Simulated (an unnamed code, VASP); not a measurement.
## KScS2: VASP beside the unnamed code

The input POSCAR:

```
KScS2
1.0
    3.9271146851      0.0000000000      0.0000000000
    0.0000000000      4.0352596435      0.0000000000
    0.0000000000      0.0000000000      5.4654928286
K S Sc
1 2 1
Direct
    0.0000000000      0.0000000000      0.0000000000
    0.0000000000      0.0000000000      0.5000000000
    0.5000000000      0.5000000000      0.0000000000
    0.5000000000      0.5000000000      0.5000000000
```

Contents of INCAR.step1:

```
PREC = Accurate
ENCUT = 520
EDIFF = 1E-5
ISMEAR = -1
SIGMA = 0.02
LREAL = F
LASPH = T
NELM = 60
ALGO = Normal
ISIF = 2
LWAVE = T
LCHARG = F
NBANDS = 24
GGA = PE
KPAR = 2
```

The input INCAR.step2:

```
PREC = Accurate
ENCUT = 520
EDIFF = 1E-6
ISMEAR = -1
SIGMA = 0.02
LREAL = F
LASPH = T
NELM = 60
ALGO = Normal
ISIF = 2
LWAVE = F
LCHARG = F
GGA = PE
LHFCALC = T
HFSCREEN = 0.2079
PRECFOCK = Normal
NBANDS = 24
ISTART = 1
KPAR = 2
```

File KPOINTS:

```
Automatic mesh
0
Gamma
  4 4 4
```

Input for the unnamed code:

```yaml
crystal:
  lattice:
    - [3.9271146851, 0.0, 0.0]
    - [0.0, 4.0352596435, 0.0]
    - [0.0, 0.0, 5.4654928286]
  atoms:
    - { symbol: K, position: [0.0, 0.0, 0.0] }
    - { symbol: S, position: [0.0, 0.0, 0.5] }
    - { symbol: Sc, position: [0.5, 0.5, 0.5] }
    - { symbol: S, position: [0.5, 0.5, 0.0] }
kpoints:
  mp_grid: { grid: [4, 4, 4] }
  band_path:
    path:
      - [0.0, 0.0, 0.0]
      - [0.0, 0.5, 0.0]
      - [0.5, 0.5, 0.0]
      - [0.0, 0.0, 0.5]
      - [0.0, 0.5, 0.5]
      - [0.5, 0.5, 0.5]
      - [0.0, -0.05599, -0.013672]
      - [0.0, 0.0, 0.13151]
    npoints: 1
hamiltonian:
  xc: hse06
scf:
  occupations: { method: fermi_dirac, width: 0.02 }
  n_extra_bands: 5
output:
  forces: true
  stress: true
  eigenvalues: true
```

Change from the starting cell: uniaxial_x strain -2.7%.

Alike in both runs: task single point; functional HSE06; k mesh 4 × 4 × 4; occupations fermi-dirac, width 0.02 eV; no spin polarisation.

|  | VASP | unnamed code |
| --- | --- | --- |
| version | VASP 6.6.1 | unnamed code |
| potentials or method | VASP PAW PBE potentials, release 64 (K_sv, S, Sc_sv) | plane waves, PAW |
| plane-wave cutoff (eV) | 520 | 420 |
| valence electrons in the cell | 32 | 32 |

|  | VASP | unnamed code | unnamed code less VASP |
| --- | --- | --- | --- |
| pressure (GPa) | 1.5 | 1.2 | -0.26 |

With one functional, cell and mesh, what is left measures potentials, basis and numerics. The unnamed code's warnings: stress exchange threshold loose, stress scf threshold loose.

Cost of the runs:

- unnamed code: 39 s of wall time on 4 threads (processor not recorded), started by `dft run input.yaml --threads 4 --pin off --max-ram 3686MiB --backend cpu --events-out ev --progress --plain --runs-dir out`.

Each time is that of a single run on a host shared with other jobs, which can slow it. A time includes anything else that the run computed. The unnamed code was a development build.
